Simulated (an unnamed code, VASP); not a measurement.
Two plane-wave programs on CaSe

```
Ca Se
1.0
     5.73775    0.00000    0.00000
     0.00000    5.73775    0.00000
     0.00000    0.00000    5.26075
Ca Se
1 1
Direct
  0.50000 0.50000 0.50533
  0.50000 0.50000 0.00533
```

Alike in both runs: functional PBE; k mesh 6 × 6 × 4; occupations gaussian, width 0.1 eV; no spin polarisation.

The unnamed code relaxed the structure, and its values are those at the end. VASP's run is a single point on that final structure, the one shown.

```csv
,VASP,unnamed code
version,VASP 6.6.1,unnamed code
potentials or method,"VASP PAW PBE potentials, release 64 (Ca_sv, Se)","scalar-relativistic, plane waves, PAW"
plane-wave cutoff (eV),520,420
valence electrons in the cell,16,26
```

|  | VASP | unnamed code | unnamed code less VASP |
| --- | --- | --- | --- |
| gap on the k mesh at the Fermi level (eV) | 1.42 | 1.42 | +0.003 |
| least direct gap on the mesh (eV) | 1.45 | 1.45 | +0.003 |
| pressure (GPa) | 0.2 | 0.2 | -0.04 |

With one functional, cell and mesh, what is left measures potentials, basis and numerics. VASP's potentials hold 16 valence electrons a cell and the unnamed code's 26, so a difference there can come from the potentials and not from the codes.

How long it took:

|  | unnamed code | VASP |
| --- | --- | --- |
| wall time | 113 s | not given |
| run on | 1 thread | 1 core |
| processor | Arm Neoverse V1 | virtual AMD Turin |
| launch command | `dft run input.yaml --threads 1 --pin off --max-ram 2048MiB --backend cpu --events-out ev --progress --plain --runs-dir out` | `mpirun -np 1 vasp_std > vasp.out` |

Each time is that of a single run on a shared host, so it is rough. The unnamed code's time covers its whole relaxation, of 20 steps. The unnamed code was a development build.
